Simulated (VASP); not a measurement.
# MgC3 (Pm-3m) in VASP: further runs

The runs below take MgC3 through single point, relaxation of cell and atoms, with PBE.

All numbers are computed with VASP 6.6.1; they aren't measurements. Logs are shortened: lines on timing, memory, paths and dates and some standing lists are left out, and cuts for length are marked.

**1. The cell of the first run**

It takes space group Pm-3m (No. 221, cubic). Conventional cell: a = 3.267 Å, b = 3.267 Å, c = 3.267 Å, α = 90.00°, β = 90.00°, γ = 90.00°. Mg (site symmetry m-3m) has 12 C at 2.31 Å within 3.1 Å. Within 3.1 Å of C (site symmetry 4/mmm) lie 4 Mg at 2.31 Å and 8 C at 2.31 Å.

**2. Single point, PBE**

Contents of INCAR:

```
PREC = Accurate
ENCUT = 520
EDIFF = 1E-6
ISMEAR = 0
SIGMA = 0.1
LREAL = False
LASPH = True
NELM = 60
ALGO = Normal
ISIF = 2
LWAVE = False
LCHARG = False
GGA = PE
NBANDS = 15
```

Contents of KPOINTS:

```
regular mesh
0
Gamma
  6 6 6
```

Contents of POSCAR:

```
MgC3
1.0
    3.2665021629      0.0000000000      0.0000000000
    0.0000000000      3.2665021629      0.0000000000
    0.0000000000      0.0000000000      3.2665021629
Mg C
1 3
Direct
    0.0000000000      0.0000000000      0.0000000000
    0.0000000000      0.5000000000      0.5000000000
    0.5000000000      0.0000000000      0.5000000000
    0.5000000000      0.5000000000      0.0000000000
```

Potentials or basis: VASP PAW PBE potentials, release 64 (Mg, C).

Run with:

```sh
$ cat potpaw_PBE.64/Mg/POTCAR potpaw_PBE.64/C/POTCAR > POTCAR
$ mpirun -np 1 vasp_std > vasp.out
```

OUTCAR:

```text
PREC = Accurate
   ENCUT = 520
   EDIFF = 1E-6
   ISMEAR = 0
   LREAL = False
   LASPH = True
   NELM = 60
   ISIF = 2
   GGA = PE

 ion  position               nearest neighbor table
   1  0.000  0.000  0.000-   2 2.31   3 2.31   4 2.31   2 2.31   3 2.31   2 2.31   4 2.31   2 2.31
                             3 2.31   4 2.31   3 2.31   4 2.31
   2  0.000  0.500  0.500-   1 2.31   1 2.31   1 2.31   1 2.31
   3  0.500  0.000  0.500-   1 2.31   1 2.31   1 2.31   1 2.31
   4  0.500  0.500  0.000-   1 2.31   1 2.31   1 2.31   1 2.31

  LATTYP: Found a simple cubic cell.
 ALAT       =     3.2665021629

  Lattice vectors:

 A1 = (   3.2665021629,   0.0000000000,   0.0000000000)
 A2 = (   0.0000000000,   3.2665021629,   0.0000000000)
 A3 = (   0.0000000000,   0.0000000000,   3.2665021629)

Analysis of symmetry for initial positions (statically):
=====================================================================
 Subroutine PRICEL returns:
 Original cell was already a primitive cell.

 Routine SETGRP: Setting up the symmetry group for a
 simple cubic supercell.

 Subroutine GETGRP returns: Found 48 space group operations
 (whereof 48 operations were pure point group operations)
 out of a pool of 48 trial point group operations.

The static configuration has the point symmetry O_h .

Analysis of symmetry for dynamics (positions and initial velocities):
=====================================================================
 Subroutine PRICEL returns:
 Original cell was already a primitive cell.

 Routine SETGRP: Setting up the symmetry group for a
 simple cubic supercell.

 Subroutine GETGRP returns: Found 48 space group operations
 (whereof 48 operations were pure point group operations)
 out of a pool of 48 trial point group operations.

The dynamic configuration has the point symmetry O_h .

 Subroutine INISYM returns: Found 48 space group operations
 (whereof 48 operations are pure point group operations),
 and found     1 'primitive' translations

----------------------------------------------------------------------------------------

                                     Primitive cell

  volume of cell :      34.8537

  direct lattice vectors                    reciprocal lattice vectors
     3.266502163  0.000000000  0.000000000     0.306137866  0.000000000  0.000000000
     0.000000000  3.266502163  0.000000000     0.000000000  0.306137866  0.000000000
     0.000000000  0.000000000  3.266502163     0.000000000  0.000000000  0.306137866

  length of vectors
     3.266502163  3.266502163  3.266502163     0.306137866  0.306137866  0.306137866

  position of ions in fractional coordinates (direct lattice)
     0.000000000  0.000000000  0.000000000
     0.000000000  0.500000000  0.500000000
     0.500000000  0.000000000  0.500000000
     0.500000000  0.500000000  0.000000000

  ion indices of the primitive-cell ions
   primitive index   ion index
                 1           1
                 2           2
                 3           3
                 4           4

----------------------------------------------------------------------------------------

 KPOINTS: regular mesh

Automatic generation of k-mesh.
 Grid dimensions read from file:
 generate k-points for:    6    6    6

 Generating k-lattice:

  Cartesian coordinates                     Fractional coordinates (reciprocal lattice)
     0.051022978  0.000000000  0.000000000     0.166666667  0.000000000  0.000000000
     0.000000000  0.051022978  0.000000000     0.000000000  0.166666667  0.000000000
     0.000000000  0.000000000  0.051022978     0.000000000  0.000000000  0.166666667

  Length of vectors
     0.051022978  0.051022978  0.051022978

  Shift w.r.t. Gamma in fractional coordinates (k-lattice)
     0.000000000  0.000000000  0.000000000

 Subroutine IBZKPT returns following result:
 ===========================================

 Found     20 irreducible k-points:

 Following reciprocal coordinates:
            Coordinates               Weight
  0.000000  0.000000  0.000000      1.000000
  0.166667  0.000000  0.000000      6.000000
  0.333333  0.000000  0.000000      6.000000
  0.500000  0.000000  0.000000      3.000000
  0.166667  0.166667  0.000000     12.000000
  0.333333  0.166667  0.000000     24.000000
[... 12 lines left out ...]
  0.500000  0.500000  0.333333      6.000000
  0.500000  0.500000  0.500000      1.000000
   k-points           NKPTS =     20   k-points in BZ     NKDIM =     20   number of bands    NBANDS=     15
   number of dos      NEDOS =    301   number of ions     NIONS =      4
   total plane-waves  NPLWV =  13824
   dimension x,y,z NGX =    24 NGY =   24 NGZ =   24
   dimension x,y,z NGXF=    48 NGYF=   48 NGZF=   48
   ions per type =               1   3
   NGX,Y,Z   is equivalent  to a cutoff of  12.21, 12.21, 12.21 a.u.
   NGXF,Y,Z  is equivalent  to a cutoff of  24.43, 24.43, 24.43 a.u.
 SYSTEM =  unknown system
   PREC   = accura    normal or accurate (medium, high low for compatibility)
   ISTART =      0    job   : 0-new  1-cont  2-samecut
   ICHARG =      2    charge: 1-file 2-atom 10-const
   ISPIN  =      1    spin polarized calculation?
   LNONCOLLINEAR =      F non collinear calculations
   LSORBIT =      F    spin-orbit coupling
   LASPH  =      T    aspherical Exc in radial PAW
   ENCUT  =  520.0 eV  38.22 Ry    6.18 a.u.   6.07  6.07  6.07*2*pi/ulx,y,z
   NELM   =     60;   NELMIN=  2; NELMDL= -5     # of ELM steps
   EDIFF  = 0.1E-05   stopping-criterion for ELM
   LREAL  =      F    real-space projection
   EDIFFG = 0.1E-04   stopping-criterion for IOM
   NSW    =      0    number of steps for IOM
   IBRION =     -1    ionic relax: 0-MD 1-quasi-New 2-CG
   NFREE  =      0    steps in history (QN), initial steepest desc. (CG)
   ISIF   =      2    stress and relaxation
   ISYM   =      2    0-nonsym 1-usesym 2-fastsym
   POTIM  = 0.5000    time-step for ionic-motion
   TEBEG  =    0.0;   TEEND  =   0.0 temperature during run
   PSTRESS=    0.0 pullay stress
   NELECT =      14.0000    total number of electrons
   NUPDOWN=      -1.0000    fix difference up-down
   EMIN   =  10.00;   EMAX   =-10.00  energy-range for DOS
   EFERMI =   0.00;   METHOD = LEGACY
   ISMEAR =     0;   SIGMA  =   0.10  broadening in eV -4-tet -1-fermi 0-gaus
   EFERMI_NEDOS =   21; number of points for ismear=-14 and -15
   IALGO  =     38    algorithm
   IMIX   =      4    mixing-type and parameters
     AMIX     =   0.40;   BMIX     =  1.00
     AMIX_MAG =   1.60;   BMIX_MAG =  1.00
  volume/ion in A,a.u.               =       8.71        58.80
  Fermi-wavevector in a.u.,A,eV,Ry     =   1.207910  2.282619 19.851532  1.459046
  Thomas-Fermi vector in A             =   2.343534
   LORBIT       =      0    0 simple, 1 ext, 2 COOP (PROOUT), +10 PAW based schemes
   GGA     = PE    functional components
   LHFCALC =     F    Hartree Fock is set to
   AEXX    =    0.0000 exact exchange contribution
   IVDW    =     0    specifies the selected vdW correction
   LEPSILON=     F    determine dielectric tensor
   LRPA    =     F    only Hartree local field effects (RPA)
 non-spin polarized calculation
 Gauss-broadening in eV      SIGMA  =   0.10
  energy-cutoff  :      520.00
  volume of cell :       34.85
 maximum number of plane-waves:       968
   NGX = 13   NGY = 13   NGZ = 13

 number of electron      14.0000000 magnetization

 Free energy of the ion-electron system (eV)
  ---------------------------------------------------
  ext. energy  EPLUGINS =         0.00000000
  ---------------------------------------------------
  free energy    TOTEN  =       -18.32486341 eV

  energy without entropy =      -18.31227500  energy(sigma->0) =      -18.31856920

 E-fermi :   6.2045     XC(G=0): -11.7986

 val. band max:        6.1620708898   @ k =   0.3333   0.1667   0.0000
 cond. band min:       6.2081700322   @ k =   0.5000   0.5000   0.0000
 fundamental gap:      0.0460991424
 Fermi energy:         6.2045265223

 k-point     1 :       0.0000    0.0000    0.0000
  band No.  band energies     occupation
      1      -9.5964      2.00000
      2       0.1249      2.00000
      3       0.1249      2.00000
      4       1.5798      2.00000
      5       1.5798      2.00000
      6       1.5798      2.00000
      7       8.0389      0.00000
      8       8.0389      0.00000
      9       8.0389      0.00000
     10      11.0713      0.00000
     11      11.0713      0.00000
     12      11.0713      0.00000
     13      11.7014      0.00000
     14      18.1411      0.00000
     15      18.1411      0.00000

 k-point     2 :       0.1667    0.0000    0.0000
  band No.  band energies     occupation
      1      -9.2811      2.00000
      2      -1.9378      2.00000
      3       0.3065      2.00000
      4       1.8502      2.00000
      5       1.8502      2.00000
      6       3.4135      2.00000
      7       7.3400      0.00000
      8       7.5690      0.00000
      9       7.5690      0.00000
     10      10.4328      0.00000
     11      10.7134      0.00000
     12      10.7134      0.00000
     13      12.6586      0.00000
     14      18.4997      0.00000
     15      19.2378      0.00000

 k-point     3 :       0.3333    0.0000    0.0000
  band No.  band energies     occupation
      1      -8.3715      2.00000
      2      -4.3786      2.00000
      3       0.7458      2.00000
      4       2.5920      2.00000
      5       2.5920      2.00000
      6       5.3849      2.00000
      7       6.0677      1.94706
      8       6.2928      0.21166
      9       6.2928      0.21166
     10       8.9760      0.00000
     11      10.3762      0.00000
     12      10.3762      0.00000
     13      15.0611      0.00000
     14      18.8975      0.00000
     15      21.0732      0.00000

 k-point     4 :       0.5000    0.0000    0.0000
  band No.  band energies     occupation
      1      -7.3852      2.00000
      2      -5.9031      2.00000
      3       1.0272      2.00000
      4       3.2396      2.00000
      5       3.2396      2.00000
      6       5.3573      2.00000
      7       5.3573      2.00000
      8       5.4355      2.00000
      9       6.8689      0.00000
     10       7.5571      0.00000
     11      10.3074      0.00000
     12      10.3074      0.00000
     13      17.1577      0.00000
     14      18.2016      0.00000
     15      20.9492      0.00000
[... 235 lines left out ...]
 k-point    18 :       0.5000    0.3333    0.3333
  band No.  band energies     occupation
      1      -5.0050      2.00000
      2      -4.0140      2.00000
      3      -2.4466      2.00000
      4       0.2722      2.00000
      5       0.8786      2.00000
      6       1.3089      2.00000
      7       2.7870      2.00000
      8       9.6636      0.00000
      9      10.6970      0.00000
     10      10.7770      0.00000
     11      11.3053      0.00000
     12      11.3090      0.00000
     13      11.9578      0.00000
     14      21.8184      0.00000
     15      22.2716      0.00000

 k-point    19 :       0.5000    0.5000    0.3333
  band No.  band energies     occupation
      1      -3.7906      2.00000
      2      -3.5139      2.00000
      3      -3.5139      2.00000
      4       0.0422      2.00000
      5       0.5250      2.00000
      6       1.3149      2.00000
      7       1.3149      2.00000
      8      10.7959      0.00000
      9      10.7959      0.00000
     10      10.9860      0.00000
     11      11.1140      0.00000
     12      11.4373      0.00000
     13      11.8017      0.00000
     14      23.2106      0.00000
     15      23.2108      0.00000

 k-point    20 :       0.5000    0.5000    0.5000
  band No.  band energies     occupation
      1      -3.0066      2.00000
      2      -3.0066      2.00000
      3      -3.0066      2.00000
      4      -0.8231      2.00000
      5       0.2742      2.00000
      6       0.2742      2.00000
      7       0.2742      2.00000
      8      10.2290      0.00000
      9      11.4893      0.00000
     10      11.4893      0.00000
     11      11.4893      0.00000
     12      11.8456      0.00000
     13      11.8456      0.00000
     14      24.3761      0.00000
     15      24.3761      0.00000

------------------------ aborting loop because EDIFF is reached ----------------------------------------

  FORCE on cell =-STRESS in cart. coord.  units (eV):
  Direction    XX          YY          ZZ          XY          YZ          ZX
  --------------------------------------------------------------------------------------
  -------------------------------------------------------------------------------------
  Total       -0.1069674     -0.1069674     -0.1069674     -0.0000000      0.0000000     -0.0000000
  in kB       -4.9171474     -4.9171474     -4.9171474     -0.0000000      0.0000000     -0.0000000
  external PRESSURE =      -4.9171474 kB  Pullay stress =       0.0000000 kB

 VOLUME and BASIS-vectors are now :
 -----------------------------------------------------------------------------
  energy-cutoff  :      520.00
  volume of cell :       34.85
      direct lattice vectors                 reciprocal lattice vectors
     3.266502163  0.000000000  0.000000000     0.306137866  0.000000000  0.000000000
     0.000000000  3.266502163  0.000000000     0.000000000  0.306137866  0.000000000
     0.000000000  0.000000000  3.266502163     0.000000000  0.000000000  0.306137866

 POSITION                                       TOTAL-FORCE (eV/Angst)
 -----------------------------------------------------------------------------------
      0.00000      0.00000      0.00000         0.000000      0.000000      0.000000
      0.00000      1.63325      1.63325         0.000000      0.000000      0.000000
      1.63325      0.00000      1.63325         0.000000      0.000000      0.000000
      1.63325      1.63325      0.00000         0.000000      0.000000      0.000000
 -----------------------------------------------------------------------------------
    total drift:                                0.000000     -0.000000     -0.000000

  FREE ENERGIE OF THE ION-ELECTRON SYSTEM (eV)
  ---------------------------------------------------
  free  energy   TOTEN  =       -18.3248634111 eV

  energy  without entropy=      -18.3122749986  energy(sigma->0) =      -18.31856920
```

Run time: 3.1 s. Hardware: 1 thread of Intel Xeon 8481C, shared host; peak memory 0.14 GiB.

What came out:

* Free energy: -18.3249 eV
* Pressure: -0.5 GPa
* Band gap on the k mesh: zero (bands 7 and 8 overlap by 2.60 eV)

**3. Single point, PBE**

This run uses another cell than the first one, of 10.11 Å³/atom.

Contents of INCAR:

```
SYSTEM = MgC3
PREC = Accurate
ENCUT = 520
EDIFF = 1E-7
ISMEAR = 0
SIGMA = 0.1
LREAL = .FALSE.
LASPH = .TRUE.
NELM = 100
ALGO = Normal
ISIF = 2
LWAVE = .FALSE.
LCHARG = .FALSE.
GGA = PE
NBANDS = 15
```

Contents of KPOINTS:

```
Automatic mesh
0
G
  6 6 6
  0 0 0
```

Contents of POSCAR:

```
MgC3
1.0
    3.4320114133      0.0000000000      0.0000000000
    0.0000000000      3.4320114133      0.0000000000
    0.0000000000      0.0000000000      3.4320114133
Mg C
1 3
Direct
    0.0000000000      0.0000000000      0.0000000000
    0.0000000000      0.5000000000      0.5000000000
    0.5000000000      0.0000000000      0.5000000000
    0.5000000000      0.5000000000      0.0000000000
```

Potentials or basis: VASP PAW PBE potentials, release 64 (Mg, C).

Run with:

```sh
$ cat potpaw_PBE.64/Mg/POTCAR potpaw_PBE.64/C/POTCAR > POTCAR
$ mpirun -np 1 vasp_std > vasp.out
```

Run time: 11 s. Hardware: 1 thread of Intel Xeon 8481C, shared host; peak memory 0.16 GiB.

The run converged. Its results:

- Free energy: -18.0369 eV
- Pressure: -14.6 GPa
- Band gap on the k mesh: zero (bands 7 and 8 overlap by 2.11 eV)

Levels at points of the mesh, in eV from the Fermi level:
| k point | band 4 | band 5 | band 6 | band 7 | band 8 | band 9 | band 10 | band 11 |
| --- | --- | --- | --- | --- | --- | --- | --- | --- |
| (0.00, 0.00, 0.00) | -3.92 | -3.92 | -3.92 | 1.65 | 1.65 | 1.65 | 4.22 | 4.22 |
| (0.50, 0.00, 0.00) | -2.41 | -2.41 | -0.63 | -0.63 | -0.46 | 0.01 | 1.26 | 3.60 |
| (0.50, 0.50, 0.00) | -5.86 | -0.81 | -0.32 | -0.32 | 0.19 | 0.28 | 0.28 | 4.38 |
| (0.50, 0.50, 0.50) | -5.91 | -5.09 | -5.09 | -5.09 | 3.49 | 4.54 | 4.54 | 4.54 |

Caveat: the cell stands under tension.

**4. Relaxation of cell and atoms, PBE**

Contents of INCAR:

```
ALGO = Normal
EDIFF = 1E-7
EDIFFG = -0.01
ENCUT = 600
GGA = PE
IBRION = 2
ISIF = 3
ISMEAR = 0
LASPH = T
LCHARG = F
LREAL = F
LWAVE = F
NELM = 80
NSW = 100
PREC = Accurate
SIGMA = 0.1
```

Contents of KPOINTS:

```
k-points
0
Gamma
  14 14 14
```

Contents of POSCAR:

```
MgC3
1.0
    3.2665021629      0.0000000000      0.0000000000
    0.0000000000      3.2665021629      0.0000000000
    0.0000000000      0.0000000000      3.2665021629
Mg C
1 3
Direct
    0.0000000000      0.0000000000      0.0000000000
    0.0000000000      0.5000000000      0.5000000000
    0.5000000000      0.0000000000      0.5000000000
    0.5000000000      0.5000000000      0.0000000000
```

Run with:

```sh
$ cat potpaw_PBE.64/Mg/POTCAR potpaw_PBE.64/C/POTCAR > POTCAR
$ mpirun -np 1 vasp_std > vasp.out
```

Run time: 70 s. Hardware: 1 thread of Intel Xeon 8481C, shared host; peak memory 0.21 GiB.

Results (log left out):

* Free energy: -18.4197 eV
* Relaxed volume: 8.69 Å³/atom
* Relaxed cell: a = 3.264 Å, b = 3.264 Å, c = 3.264 Å, α = 90.00°, β = 90.00°, γ = 90.00°
* Space group after relaxing (to 0.1 Å): Pm-3m (No. 221)
* Energy gained by relaxing: 0.0 meV/atom
* Ionic steps: 2
* Pressure after relaxing: 0.0 GPa
* Band gap on the k mesh: zero (bands 7 and 8 overlap by 2.61 eV)

Final structure:
```cif
data_structure
_symmetry_space_group_name_H-M 'P 1'
_symmetry_Int_Tables_number 1
_cell_length_a 3.2635
_cell_length_b 3.2635
_cell_length_c 3.2635
_cell_angle_alpha 90.000
_cell_angle_beta 90.000
_cell_angle_gamma 90.000
_cell_volume 34.76
loop_
_atom_site_label
_atom_site_type_symbol
_atom_site_fract_x
_atom_site_fract_y
_atom_site_fract_z
_atom_site_occupancy
Mg1 Mg 0.00000 0.00000 0.00000 1
C1 C 0.00000 0.50000 0.50000 1
C2 C 0.50000 0.00000 0.50000 1
C3 C 0.50000 0.50000 0.00000 1
```

Levels at points of the mesh, in eV from the Fermi level:
```
           k point  band 4  band 5  band 6  band 7  band 8  band 9  band 10  band 11
(0.00, 0.00, 0.00)   -4.75   -4.75   -4.75    1.72    1.72    1.72     4.76     4.76
(0.50, 0.00, 0.00)   -3.09   -3.09   -0.96   -0.96   -0.88    0.57     1.24     4.00
(0.50, 0.50, 0.00)   -6.88   -0.74   -0.66   -0.66   -0.12    0.49     0.49     4.98
(0.50, 0.50, 0.50)   -7.17   -6.06   -6.06   -6.06    3.93    5.19     5.19     5.19
```

[end of part 1 of 2]

The gap in the log of VASP goes by the Fermi energy; the results here count the filled bands.